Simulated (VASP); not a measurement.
# GaAs (F-43m) in VASP: notebook

Aim: see how the results for GaAs move with the level of theory and the settings. Levels: PBE+D3(BJ), BLYP. Tasks: dielectric tensor, elastic constants.

All numbers are computed with VASP 6.6.1; they aren't measurements. Logs are shortened: lines on timing, memory, paths and dates and some standing lists are left out, and cuts for length are marked.

### 1 The cell of the first run

Symmetry: F-43m, No. 216, cubic system. Conventional cell: a = 5.654 Å, b = 5.654 Å, c = 5.654 Å, α = 90.00°, β = 90.00°, γ = 90.00°. As (site symmetry -43m) has 4 Ga at 2.45 Å within 3.2 Å. Ga (site symmetry -43m) has 4 As at 2.45 Å within 3.2 Å.

### 2 Dielectric tensor, PBE+D3(BJ)

INCAR

```
SYSTEM = GaAs
ALGO = Normal ; EDIFF = 1E-8
ENCUT = 400 ; GGA = PE
GGA_COMPAT = .FALSE. ; ISIF = 2
ISMEAR = 0 ; IVDW = 12
LASPH = .TRUE. ; LCHARG = .FALSE.
LEPSILON = .TRUE. ; LREAL = .FALSE.
LWAVE = .FALSE. ; NELM = 120
PREC = Accurate ; SIGMA = 0.01
```

KPOINTS

```
k-points
0
G
  8 8 8
  0 0 0
```

POSCAR

```
GaAs
1.0
    0.0000000000      2.8268500000      2.8268500000
    2.8268500000      0.0000000000      2.8268500000
    2.8268500000      2.8268500000      0.0000000000
As Ga
1 1
Direct
    0.2500000000      0.2500000000      0.2500000000
    0.0000000000      0.0000000000      0.0000000000
```

Potentials or basis: VASP PAW PBE potentials, release 64 (As_d, Ga_d).

The run is started by

```bash
$ cat potpaw_PBE.64/As_d/POTCAR potpaw_PBE.64/Ga_d/POTCAR > POTCAR
$ mpirun -np 1 vasp_std > vasp.out
```

OUTCAR:

```text
SYSTEM = GaAs
   EDIFF = 1E-8
   ENCUT = 400
   GGA = PE
   ISIF = 2
   ISMEAR = 0
   IVDW = 12
   LASPH = .TRUE.
   LEPSILON = .TRUE.
   LREAL = .FALSE.
   NELM = 120
   PREC = Accurate
 IVDW          = 12

 ion  position               nearest neighbor table
   1  0.250  0.250  0.250-   2 2.45   2 2.45   2 2.45   2 2.45
   2  0.000  0.000  0.000-   1 2.45   1 2.45   1 2.45   1 2.45

  LATTYP: Found a face centered cubic cell.
 ALAT       =     5.6537000000

  Lattice vectors:

 A1 = (   0.0000000000,   2.8268500000,   2.8268500000)
 A2 = (   2.8268500000,   0.0000000000,   2.8268500000)
 A3 = (   2.8268500000,   2.8268500000,   0.0000000000)

Analysis of symmetry for initial positions (statically):
=====================================================================
 Subroutine PRICEL returns:
 Original cell was already a primitive cell.

 Routine SETGRP: Setting up the symmetry group for a
 face centered cubic supercell.

 Subroutine GETGRP returns: Found 24 space group operations
 (whereof 24 operations were pure point group operations)
 out of a pool of 48 trial point group operations.

The static configuration has the point symmetry T_d .

Analysis of symmetry for dynamics (positions and initial velocities):
=====================================================================
 Subroutine PRICEL returns:
 Original cell was already a primitive cell.

 Routine SETGRP: Setting up the symmetry group for a
 face centered cubic supercell.

 Subroutine GETGRP returns: Found 24 space group operations
 (whereof 24 operations were pure point group operations)
 out of a pool of 48 trial point group operations.

The dynamic configuration has the point symmetry T_d .

 Subroutine INISYM returns: Found 24 space group operations
 (whereof 24 operations are pure point group operations),
 and found     1 'primitive' translations

----------------------------------------------------------------------------------------

                                     Primitive cell

  volume of cell :      45.1792

  direct lattice vectors                    reciprocal lattice vectors
     0.000000000  2.826850000  2.826850000    -0.176875321  0.176875321  0.176875321
     2.826850000  0.000000000  2.826850000     0.176875321 -0.176875321  0.176875321
     2.826850000  2.826850000  0.000000000     0.176875321  0.176875321 -0.176875321

  length of vectors
     3.997769609  3.997769609  3.997769609     0.306357042  0.306357042  0.306357042

  position of ions in fractional coordinates (direct lattice)
     0.250000000  0.250000000  0.250000000
     0.000000000  0.000000000  0.000000000

  ion indices of the primitive-cell ions
   primitive index   ion index
                 1           1
                 2           2

----------------------------------------------------------------------------------------

 KPOINTS: k-points

Automatic generation of k-mesh.
 Grid dimensions read from file:
 generate k-points for:    8    8    8

 Generating k-lattice:

  Cartesian coordinates                     Fractional coordinates (reciprocal lattice)
    -0.022109415  0.022109415  0.022109415     0.125000000  0.000000000  0.000000000
     0.022109415 -0.022109415  0.022109415     0.000000000  0.125000000  0.000000000
     0.022109415  0.022109415 -0.022109415     0.000000000  0.000000000  0.125000000

  Length of vectors
     0.038294630  0.038294630  0.038294630

  Shift w.r.t. Gamma in fractional coordinates (k-lattice)
     0.000000000  0.000000000  0.000000000

 Subroutine IBZKPT returns following result:
 ===========================================

 Found     29 irreducible k-points:

 Following reciprocal coordinates:
            Coordinates               Weight
  0.000000  0.000000  0.000000      1.000000
  0.125000  0.000000  0.000000      8.000000
  0.250000  0.000000  0.000000      8.000000
[... 60 lines left out ...]
     AMIX_MAG =   1.60;   BMIX_MAG =  1.00
  volume/ion in A,a.u.               =      22.59       152.44
  Fermi-wavevector in a.u.,A,eV,Ry     =   1.395773  2.637628 26.506623  1.948182
  Thomas-Fermi vector in A             =   2.519192
   LORBIT       =      0    0 simple, 1 ext, 2 COOP (PROOUT), +10 PAW based schemes
   GGA     = PE    functional components
   LHFCALC =     F    Hartree Fock is set to
   AEXX    =    0.0000 exact exchange contribution
   IVDW    =    12    specifies the selected vdW correction
   LEPSILON=     T    determine dielectric tensor
   LRPA    =     F    only Hartree local field effects (RPA)
 non-spin polarized calculation
 Gauss-broadening in eV      SIGMA  =   0.01
  energy-cutoff  :      400.00
  volume of cell :       45.18
 maximum number of plane-waves:       869
 NGX is ok and might be reduce to    28
   NGX = 13   NGY = 13   NGZ = 13

--------------------------------------- Ionic step        1  -------------------------------------------

 number of electron      27.9999988 magnetization

 E-fermi :   3.2031     XC(G=0):  -9.9165

 val. band max:        3.1320583845   @ k =   0.0000   0.0000   0.0000
 cond. band min:       3.6490766042   @ k =   0.0000   0.0000   0.0000
 fundamental gap:      0.5170182197
 Fermi energy:         3.2031134657

 k-point     1 :       0.0000    0.0000    0.0000
  band No.  band energies     occupation
      1     -31.9861      2.00000
      2     -31.9861      2.00000
      3     -31.9861      2.00000
      4     -31.9759      2.00000
      5     -31.9759      2.00000
      6     -11.6679      2.00000
[... 481 lines left out ...]
      5     -31.9753      2.00000
      6     -11.7563      2.00000
[... 10 lines left out ...]
     17       9.4833      0.00000
     18      10.8309      0.00000

 [... further k-points ...]

  FORCE on cell =-STRESS in cart. coord.  units (eV):
  Direction    XX          YY          ZZ          XY          YZ          ZX
  --------------------------------------------------------------------------------------
  -------------------------------------------------------------------------------------
  Total       0.16350     0.16350     0.16350     0.00000     0.00000     0.00000
  in kB       5.79828     5.79828     5.79828     0.00000     0.00000     0.00000
  external pressure =        5.80 kB  Pullay stress =        0.00 kB

 VOLUME and BASIS-vectors are now :
 -----------------------------------------------------------------------------
  energy-cutoff  :      400.00
  volume of cell :       45.18
      direct lattice vectors                 reciprocal lattice vectors
     0.000000000  2.826850000  2.826850000    -0.176875321  0.176875321  0.176875321
     2.826850000  0.000000000  2.826850000     0.176875321 -0.176875321  0.176875321
     2.826850000  2.826850000  0.000000000     0.176875321  0.176875321 -0.176875321

 POSITION                                       TOTAL-FORCE (eV/Angst)
 -----------------------------------------------------------------------------------
      1.41342      1.41342      1.41342        -0.000000      0.000000      0.000000
      0.00000      0.00000      0.00000         0.000000     -0.000000     -0.000000
 -----------------------------------------------------------------------------------
    total drift:                                0.000000      0.000000      0.000001

  FREE ENERGIE OF THE ION-ELECTRON SYSTEM (eV)
  ---------------------------------------------------
  free  energy   TOTEN  =        -8.9093873195 eV

  energy  without entropy=       -8.9093873195  energy(sigma->0) =       -8.90938732

 HEAD OF MICROSCOPIC STATIC DIELECTRIC TENSOR (INDEPENDENT PARTICLE, excluding Hartree and local field effects)
 ------------------------------------------------------
          29.574180     0.000000     0.000000
           0.000000    29.574180     0.000000
          -0.000000    -0.000000    29.574180
 ------------------------------------------------------

 Free energy of the ion-electron system (eV)
  ---------------------------------------------------
  ---------------------------------------------------
  free energy    TOTEN  =        -3.69590893 eV

  energy without entropy =       -3.69590893

------------------------ aborting loop because EDIFF is reached ----------------------------------------

 Edisp (eV)   -0.64970

 E8    (eV) :    -0.2901
[... 7 lines left out ...]
 E8    (eV) :    -0.2901

--------------------------------------- Ionic step        3  -------------------------------------------

 Free energy of the ion-electron system (eV)
  ---------------------------------------------------
  ---------------------------------------------------
  free energy    TOTEN  =        -3.69575596 eV

  energy without entropy =       -3.69575596

------------------------ aborting loop because EDIFF is reached ----------------------------------------

 Edisp (eV)   -0.64970

 E8    (eV) :    -0.2901

 PIEZOELECTRIC TENSOR FIELD DIRECTION 3  (e Angst)
 -----------------------------------------------------------------------------
     0.00056 -3.37375  0.00000           (  0.00000 -0.00617  0.00000)
    -3.37375  0.00056  0.00000           ( -0.00617  0.00000  0.00000)
     0.00000  0.00000 -0.00336           (  0.00000  0.00000 -0.00000)

 PIEZOELECTRIC TENSOR FIELD DIRECTION 3  (C/m^2)
 -----------------------------------------------------------------------------
     0.00020 -1.19642  0.00000
    -1.19642  0.00020  0.00000
     0.00000  0.00000 -0.00119

 MACROSCOPIC STATIC DIELECTRIC TENSOR (including local field effects in DFT)
 ------------------------------------------------------
          29.160537    -0.000000    -0.000000
          -0.000000    29.160537    -0.000000
           0.000000     0.000000    29.160537
 ------------------------------------------------------

 PIEZOELECTRIC TENSOR (including local field effects)  for field in x, y, z        (e  Angst)
          XX          YY          ZZ          XY          YZ          ZX
  --------------------------------------------------------------------------------
  x     0.00000     0.00000     0.00000    -0.00000    -3.38493    -0.00000
  y    -0.00000     0.00000     0.00000     0.00000    -0.00000    -3.38493
  z     0.00000    -0.00000    -0.00000    -3.38493     0.00000    -0.00000

 PIEZOELECTRIC TENSOR (including local field effects)  for field in x, y, z        (C/m^2)
          XX          YY          ZZ          XY          YZ          ZX
  --------------------------------------------------------------------------------
  x     0.00000     0.00000     0.00000    -0.00000    -1.20039    -0.00000
  y    -0.00000     0.00000     0.00000     0.00000    -0.00000    -1.20039
  z     0.00000    -0.00000    -0.00000    -1.20039     0.00000    -0.00000

 BORN EFFECTIVE CHARGES (including local field effects) (in |e|, cummulative output)
 ---------------------------------------------------------------------------------
 ion    1
    1    -2.29853    -0.00000    -0.00000
    2     0.00000    -2.29853     0.00000
    3     0.00000     0.00000    -2.29853
 ion    2
    1     2.29853     0.00000     0.00000
    2     0.00000     2.29853     0.00000
    3    -0.00000     0.00000     2.29853
```

It took 8.2 min on 1 thread of Intel Xeon Platinum 8559C (Emerald Rapids), shared host; peak memory 0.28 GiB.

What came out:

```
Band gap on the k mesh                  : 0.52 eV
Electronic dielectric tensor (diagonal) : 29.16
Born charges (mean of the diagonal)     : As -2.30; Ga +2.30 e
Dispersion energy per atom              : -0.325 eV
```

Levels at points of the mesh, in eV from the valence-band top:
```tsv
k point	band 12	band 13	band 14	band 15	band 16	band 17
(0.00, 0.00, 0.00)	0.00	0.00	0.00	0.52	3.74	3.74
(0.50, 0.00, 0.00)	-6.63	-1.14	-1.14	1.00	4.65	4.65
(0.50, 0.50, 0.00)	-6.81	-2.67	-2.67	1.47	1.66	10.18
```

Electronic dielectric tensor:
```
29.16  0.00  0.00
 0.00 29.16  0.00
 0.00  0.00 29.16
```

Born effective charge tensors (e):
atom 1, As
```
-2.30  0.00  0.00
 0.00 -2.30  0.00
 0.00  0.00 -2.30
```
atom 2, Ga
```
2.30 0.00 0.00
0.00 2.30 0.00
0.00 0.00 2.30
```

Caveat: the gap is small at this level, which inflates the dielectric constant; three body term missing; semilocal functionals underestimate gaps, and a narrow one can read as zero. A k mesh can miss the band edges.

### 3 Elastic constants, BLYP

INCAR

```
SYSTEM = GaAs
  PREC = Accurate
  ENCUT = 500
  EDIFF = 1E-8
  ISMEAR = 0
  SIGMA = 0.01
  LREAL = .False.
  LASPH = .True.
  NELM = 120
  ALGO = Normal
  ISIF = 3
  LWAVE = .False.
  LCHARG = .False.
  GGA = B5
  ALDAX = 1.0
  AGGAX = 1.0
  AGGAC = 1.0
  ALDAC = 0.0
  IBRION = 6
  NFREE = 2
  POTIM = 0.015
  NSW = 1
  GGA_COMPAT = .False.
```

KPOINTS

```
Automatic mesh
0
Gamma
  5 5 5
  0 0 0
```

POSCAR, as its differences from that of step 2:

```diff
@@ -8,3 +8,3 @@
 Direct
-    0.2500000000      0.2500000000      0.2500000000
+    0.7500000000      0.7500000000      0.7500000000
     0.0000000000      0.0000000000      0.0000000000
```

Potentials or basis: VASP PAW PBE potentials, release 64 (As, Ga_d).

The run is started by

```bash
$ cat potpaw_PBE.64/As/POTCAR potpaw_PBE.64/Ga_d/POTCAR > POTCAR
$ mpirun -np 1 vasp_std > vasp.out
```

Run time: 7.3 min. Hardware: 1 thread of Intel Xeon Platinum 8259CL at 2.50GHz (Skylake/Cascade Lake), shared host; peak memory 0.2 GiB.

It converged, with:

- Elastic constants C11, C12, C44: 123, 63, 56 GPa
- Voigt bulk modulus: 83 GPa
- Highest phonon frequency at Γ, LO-TO splitting left out: 273 cm⁻¹

Phonon frequencies in cm⁻¹ (negative: imaginary):
```tsv
q point	frequencies
(0.000, 0.000, 0.000)	0 0 0 273 273 273
```

Elastic tensor in Voigt notation (GPa, in the Cartesian axes of the cell as first typed):
```
123  63  63   0   0   0
 63 123  63   0   0   0
 63  63 123   0   0   0
  0   0   0  56   0   0
  0   0   0   0  56   0
  0   0   0   0   0  56
```

Clamped-ion elastic tensor (GPa):
```
123  63  63   0   0   0
 63 123  63   0   0   0
 63  63 123   0   0   0
  0   0   0  79   0   0
  0   0   0   0  79   0
  0   0   0   0   0  79
```

On the elastic constants: the cell is under a pressure of 7.2 GPa, the mean of the first three numbers on the first "in kB" line of OUTCAR. That line isn't among those quoted here. By the convention of its IBRION = 6 tables, VASP leaves the pressure out of the nine constants of the upper-left block (C11, C12, …, C33). The slopes of stress against strain, which give the moduli and decide stability, include it. So 7.2 GPa was added to those nine, and the others, such as C44, are unchanged. That makes C11 123 GPa in place of 116, and the Voigt bulk modulus 83 GPa in place of 76.

Caveat: the k points lie up to 0.38 Å⁻¹ apart; the cell is under stress, which shifts elastic constants; the PAW data sets were made with another functional, which shifts forces and pressure a little.
